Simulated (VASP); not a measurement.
# Ca (I4/mmm) in VASP: further runs

Ca is run at these levels: r2SCAN; tasks: single point.

Program: VASP 6.6.1. These are calculated values, not measurements. Logs are shortened: lines on timing, memory, paths and dates and some standing lists are left out, and cuts for length are marked.

### Step 1. The cell of the first run

The structure is tetragonal, space group I4/mmm (No. 139). The conventional cell has a = 4.614 Å, b = 4.614 Å, c = 4.480 Å, α = 90.00°, β = 90.00°, γ = 90.00°. Within 5.2 Å of Ca (site symmetry 4/mmm) lie 14 Ca at 3.96 to 4.61 Å.

### Step 2. Single point, r2SCAN (strain +0.030 along x and y, +0.000 along z)

Input file POSCAR:

```
Ca
1.0
   -2.3072000000      2.3072000000      2.2400000000
    2.3072000000     -2.3072000000      2.2400000000
    2.3072000000      2.3072000000     -2.2400000000
Ca
1
Direct
    0.0000000000      0.0000000000      0.0000000000
```

Input file INCAR.step1:

```
PREC = Accurate
ENCUT = 520
ISMEAR = 0
SIGMA = 0.15
LREAL = F
LASPH = T
NELM = 100
NBANDS = 11
GGA = PE
ALGO = Normal
EDIFF = 1E-4
LWAVE = T
LCHARG = F
```

Input file INCAR.step2:

```
PREC = Accurate
ENCUT = 520
EDIFF = 1E-6
ISMEAR = 0
SIGMA = 0.15
LREAL = F
LASPH = T
NELM = 100
ALGO = Normal
ISIF = 2
LWAVE = F
LCHARG = F
METAGGA = R2SCAN
LMIXTAU = T
NBANDS = 11
ISTART = 1
```

Input file KPOINTS:

```
Automatic mesh
0
Gamma
  16 16 16
```

Potentials or basis: VASP PAW PBE potentials, release 64 (Ca_sv).

On the command line:

```console
cat potpaw_PBE.64/Ca_sv/POTCAR > POTCAR
cp INCAR.step1 INCAR
mpirun -np 1 vasp_std > vasp.out
cp INCAR.step2 INCAR
mpirun -np 1 vasp_std > vasp.out
```

OUTCAR:

```text
PREC = Accurate
   ENCUT = 520
   EDIFF = 1E-6
   ISMEAR = 0
   LREAL = F
   LASPH = T
   NELM = 100
   ISIF = 2
   METAGGA = R2SCAN
   ISTART = 1

 ion  position               nearest neighbor table
   1  0.000  0.000  0.000-

  LATTYP: Found a body centered tetragonal cell.
 ALAT       =     4.6144000000
 C/A-ratio  =     0.9708737864

  Lattice vectors:

 A1 = (  -2.3072000000,   2.3072000000,   2.2400000000)
 A2 = (   2.3072000000,  -2.3072000000,   2.2400000000)
 A3 = (   2.3072000000,   2.3072000000,  -2.2400000000)

Analysis of symmetry for initial positions (statically):
=====================================================================
 Subroutine PRICEL returns:
 Original cell was already a primitive cell.

 Routine SETGRP: Setting up the symmetry group for a
 body centered tetragonal supercell.

 Subroutine GETGRP returns: Found 16 space group operations
 (whereof 16 operations were pure point group operations)
 out of a pool of 16 trial point group operations.

The static configuration has the point symmetry D_4h.

Analysis of symmetry for dynamics (positions and initial velocities):
=====================================================================
 Subroutine PRICEL returns:
 Original cell was already a primitive cell.

 Routine SETGRP: Setting up the symmetry group for a
 body centered tetragonal supercell.

 Subroutine GETGRP returns: Found 16 space group operations
 (whereof 16 operations were pure point group operations)
 out of a pool of 16 trial point group operations.

The dynamic configuration has the point symmetry D_4h.

 Subroutine INISYM returns: Found 16 space group operations
 (whereof 16 operations are pure point group operations),
 and found     1 'primitive' translations

----------------------------------------------------------------------------------------

                                     Primitive cell

  volume of cell :      47.6956

  direct lattice vectors                    reciprocal lattice vectors
    -2.307200000  2.307200000  2.240000000     0.000000000  0.216712899  0.223214286
     2.307200000 -2.307200000  2.240000000     0.216712899  0.000000000  0.223214286
     2.307200000  2.307200000 -2.240000000     0.216712899  0.216712899  0.000000000

  length of vectors
     3.957770039  3.957770039  3.957770039     0.311109463  0.311109463  0.306478321

  position of ions in fractional coordinates (direct lattice)
[... 77 lines left out ...]
   EDIFF  = 0.1E-05   stopping-criterion for ELM
   LREAL  =      F    real-space projection
   EDIFFG = 0.1E-04   stopping-criterion for IOM
   NSW    =      0    number of steps for IOM
   IBRION =     -1    ionic relax: 0-MD 1-quasi-New 2-CG
   NFREE  =      0    steps in history (QN), initial steepest desc. (CG)
   ISIF   =      2    stress and relaxation
   ISYM   =      2    0-nonsym 1-usesym 2-fastsym
   POTIM  = 0.5000    time-step for ionic-motion
   TEBEG  =    0.0;   TEEND  =   0.0 temperature during run
   PSTRESS=    0.0 pullay stress
   NELECT =      10.0000    total number of electrons
   NUPDOWN=      -1.0000    fix difference up-down
   EMIN   =  10.00;   EMAX   =-10.00  energy-range for DOS
   EFERMI =   0.00;   METHOD = LEGACY
   ISMEAR =     0;   SIGMA  =   0.15  broadening in eV -4-tet -1-fermi 0-gaus
   EFERMI_NEDOS =   21; number of points for ismear=-14 and -15
   IALGO  =     38    algorithm
   IMIX   =      4    mixing-type and parameters
     AMIX     =   0.40;   BMIX     =  1.00
     AMIX_MAG =   1.60;   BMIX_MAG =  1.00
  volume/ion in A,a.u.               =      47.70       321.87
  Fermi-wavevector in a.u.,A,eV,Ry     =   0.972558  1.837867 12.869319  0.945868
  Thomas-Fermi vector in A             =   2.102866
   LORBIT       =      0    0 simple, 1 ext, 2 COOP (PROOUT), +10 PAW based schemes
   METAGGA = R2SCAN    functional components
   LHFCALC =     F    Hartree Fock is set to
   AEXX    =    0.0000 exact exchange contribution
   IVDW    =     0    specifies the selected vdW correction
   LEPSILON=     F    determine dielectric tensor
   LRPA    =     F    only Hartree local field effects (RPA)
 non-spin polarized calculation
 Gauss-broadening in eV      SIGMA  =   0.15
  energy-cutoff  :      520.00
  volume of cell :       47.70
 maximum number of plane-waves:      1305
 NGX is ok and might be reduce to    30

 number of electron       9.9999998 magnetization

 Free energy of the ion-electron system (eV)
  ---------------------------------------------------
  ext. energy  EPLUGINS =         0.00000000
  ---------------------------------------------------
  free energy    TOTEN  =        -7.00527324 eV

  energy without entropy =       -6.99035165  energy(sigma->0) =       -6.99781244

 E-fermi :   1.5768     XC(G=0):  -7.8277

 val. band max:        1.5675731969   @ k =  -0.1250  -0.4375   0.0625
 cond. band min:       1.5782120109   @ k =   0.5000   0.5000   0.2500
 fundamental gap:      0.0106388139
 Fermi energy:         1.5767592182

 k-point     1 :       0.0000    0.0000    0.0000
  band No.  band energies     occupation
      1     -42.5571      2.00000
      2     -22.5945      2.00000
      3     -22.5928      2.00000
      4     -22.5927      2.00000
      5      -2.5243      2.00000
      6       3.9777      0.00000
      7       4.1066      0.00000
      8       4.1066      0.00000
      9       4.9536      0.00000
     10       5.1068      0.00000
     11      11.6521      0.00000
[... 309 lines left out ...]
 k-point    24 :      -0.0625    0.0625    0.0000
  band No.  band energies     occupation
      1     -42.5568      2.00000
      2     -22.5964      2.00000
      3     -22.5957      2.00000
      4     -22.5927      2.00000
      5      -2.4577      2.00000
      6       3.9530      0.00000
      7       4.0675      0.00000
      8       4.1543      0.00000
      9       4.9026      0.00000
     10       5.1041      0.00000
     11      11.5010      0.00000

 [... further k-points ...]
[... 5 lines left out ...]
  --------------------------------------------------------------------------------------
  -------------------------------------------------------------------------------------
  Total       -0.4359317     -0.4359317     -0.4170275      0.0000000      0.0000000      0.0000000
  in kB      -14.6436894    -14.6436894    -14.0086666      0.0000000      0.0000000      0.0000000
  external PRESSURE =     -14.4320151 kB  Pullay stress =       0.0000000 kB

 VOLUME and BASIS-vectors are now :
 -----------------------------------------------------------------------------
  energy-cutoff  :      520.00
  volume of cell :       47.70
      direct lattice vectors                 reciprocal lattice vectors
    -2.307200000  2.307200000  2.240000000     0.000000000  0.216712899  0.223214286
     2.307200000 -2.307200000  2.240000000     0.216712899  0.000000000  0.223214286
     2.307200000  2.307200000 -2.240000000     0.216712899  0.216712899  0.000000000

 POSITION                                       TOTAL-FORCE (eV/Angst)
 -----------------------------------------------------------------------------------
      0.00000      0.00000      0.00000         0.000000     -0.000000      0.000000
 -----------------------------------------------------------------------------------
    total drift:                               -0.000000     -0.000000      0.000000

  FREE ENERGIE OF THE ION-ELECTRON SYSTEM (eV)
  ---------------------------------------------------
  free  energy   TOTEN  =        -7.0052732380 eV

  energy  without entropy=       -6.9903516474  energy(sigma->0) =       -6.99781244
```

OUTCAR.step1:

```text
PREC = Accurate
   ENCUT = 520
   ISMEAR = 0
   LREAL = F
   LASPH = T
[... 555 lines left out ...]

 POSITION                                       TOTAL-FORCE (eV/Angst)
 -----------------------------------------------------------------------------------
      0.00000      0.00000      0.00000        -0.000000      0.000000      0.000000
 -----------------------------------------------------------------------------------
    total drift:                               -0.000000     -0.000000      0.000000

  FREE ENERGIE OF THE ION-ELECTRON SYSTEM (eV)
  ---------------------------------------------------
  free  energy   TOTEN  =        -1.8910938698 eV

  energy  without entropy=       -1.8734337432  energy(sigma->0) =       -1.88226381
```

OSZICAR.step1:

```text
N       E                     dE             d eps       ncg     rms          rms(c)
DAV:   1     0.656283909289E+02    0.65628E+02   -0.48956E+03  7678   0.804E+02
DAV:   2    -0.343853099448E+00   -0.65972E+02   -0.65436E+02  8445   0.205E+02
DAV:   3    -0.182686626573E+01   -0.14830E+01   -0.14645E+01 11429   0.300E+01
DAV:   4    -0.189059477703E+01   -0.63729E-01   -0.63471E-01 10049   0.510E+00
DAV:   5    -0.189198860135E+01   -0.13938E-02   -0.13936E-02 10997   0.616E-01    0.229E+00
DAV:   6    -0.189044346007E+01    0.15451E-02   -0.10101E-02  9481   0.109E+00    0.140E+00
DAV:   7    -0.189144167972E+01   -0.99822E-03   -0.16729E-02  8241   0.149E+00    0.987E-02
DAV:   8    -0.189107267572E+01    0.36900E-03   -0.16632E-03  9168   0.390E-01    0.213E-02
DAV:   9    -0.189109386980E+01   -0.21194E-04   -0.10438E-04  8726   0.809E-02
   1 F= -.18910939E+01 E0= -.18822638E+01  d E =-.176601E-01
```

It took 7 min on 1 thread of Intel Xeon Platinum 8559C (Emerald Rapids), shared host; peak memory 0.3 GiB.

What came out:

```yaml
Free_energy: -7.0053 eV
Pressure: -1.4 GPa
Band_gap_on_the_k_mesh: zero (bands 5 and 6 overlap by 0.66 eV)
```

Caveat: the cell differs from its parent crystal (strain +0.030 along x and y, +0.000 along z); the PAW data sets were made with another functional, which shifts forces and pressure a little.

[end of part 1 of 2]
